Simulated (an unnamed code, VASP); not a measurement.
# One calculation of Pt, two programs

File INCAR:

```
SYSTEM = Pt
ALGO = Fast
EDIFF = 1E-6
ENCUT = 520
GGA = PS
ISIF = 2
ISMEAR = 0
LASPH = .TRUE.
LCHARG = .TRUE.
LELF = .TRUE.
LREAL = .FALSE.
LVHAR = .TRUE.
LWAVE = .FALSE.
NBANDS = 39
NELM = 60
PREC = Accurate
SIGMA = 0.15
```

The input KPOINTS:

```
k-points
0
G
  19 19 4
  0 0 0
```

Contents of POSCAR:

```
Pt
1.0
    1.9579000000     -1.9579000000      0.0000000000
    1.9579000000      0.0000000000     -1.9579000000
    8.6976254038      8.6976254038      8.6976254038
Pt
6
Direct
    0.6666666667      0.6666666667      0.0750207989
    0.0000000000      0.0000000000      0.8253788599
    0.3333333333      0.3333333333      0.2250924111
    0.6666666667      0.6666666667      0.5252356355
    0.0000000000      0.0000000000      0.3751640233
    0.3333333333      0.3333333333      0.6753072477
```

Input for the unnamed code:

```yaml
crystal:
  lattice:
    - [1.9579, -1.9579, 0.0]
    - [1.9579, 0.0, -1.9579]
    - [8.6976254038, 8.6976254038, 8.6976254038]
  atoms:
    - { symbol: Pt, position: [0.6666666667, 0.6666666667, 0.0750207989] }
    - { symbol: Pt, position: [0.0, 0.0, 0.8253788599] }
    - { symbol: Pt, position: [0.3333333333, 0.3333333333, 0.2250924111] }
    - { symbol: Pt, position: [0.6666666667, 0.6666666667, 0.5252356355] }
    - { symbol: Pt, position: [0.0, 0.0, 0.3751640233] }
    - { symbol: Pt, position: [0.3333333333, 0.3333333333, 0.6753072477] }
basis:
  ecutwfc: 420
kpoints:
  mp_grid: { grid: [19, 19, 4] }
hamiltonian:
  xc: pbesol
scf:
  occupations: { method: gaussian, width: 0.15 }
output:
  forces: true
  stress: true
  eigenvalues: true
  write_density: true
  write_potential: true
  elf: true
  volumetric_format: npy
```

Alike in both runs: task single point; functional PBEsol; k mesh 19 × 19 × 4; occupations gaussian, width 0.15 eV; no spin polarisation.

|  | VASP | unnamed code |
| --- | --- | --- |
| version | VASP 6.6.1 | unnamed code |
| potentials or method | VASP PAW PBE potentials, release 64 (Pt) | scalar-relativistic, plane waves, PAW |
| plane-wave cutoff (eV) | 520 | 420 |
| valence electrons in the cell | 60 | 108 |

|  | VASP | unnamed code | unnamed code less VASP |
| --- | --- | --- | --- |
| gap on the k mesh at the Fermi level (eV) | none | none | - |
| pressure (GPa) | -5.5 | -5.1 | +0.35 |
| traceless stress, the component that is largest in VASP (GPa) | 1.30 | 1.32 | +0.017 |
| rms of the force components (eV/Å) | 0.176 | 0.183 | +0.0073 |

VASP's potentials were made for PBE, not for PBEsol. Atom by atom the forces differ by 0.007 eV/Å (rms over components). A gap of «none» marks a metal or a gap that the smearing closes. VASP's potentials hold 60 valence electrons a cell and the unnamed code's 108, so a difference there can come from the potentials and not from the codes.

Neither program's run includes spin-orbit coupling.

Cost of the runs:

|  | unnamed code | VASP |
| --- | --- | --- |
| wall time | 17 s | not given |
| run on | 2 threads | 1 core |
| processor | Intel Xeon 6975P-C (Granite Rapids) | virtual AMD Turin |
| launch command | `dft run input.yaml --threads 2 --pin off --max-ram 5120MiB --backend cpu --events-out ev --progress --plain --runs-dir out` | `mpirun -np 1 vasp_std > vasp.out` |

Each time is that of a single run on a shared host, so it is rough. A run may also have computed things that aren't shown. The unnamed code was a development build. These times show the scale of the cost.
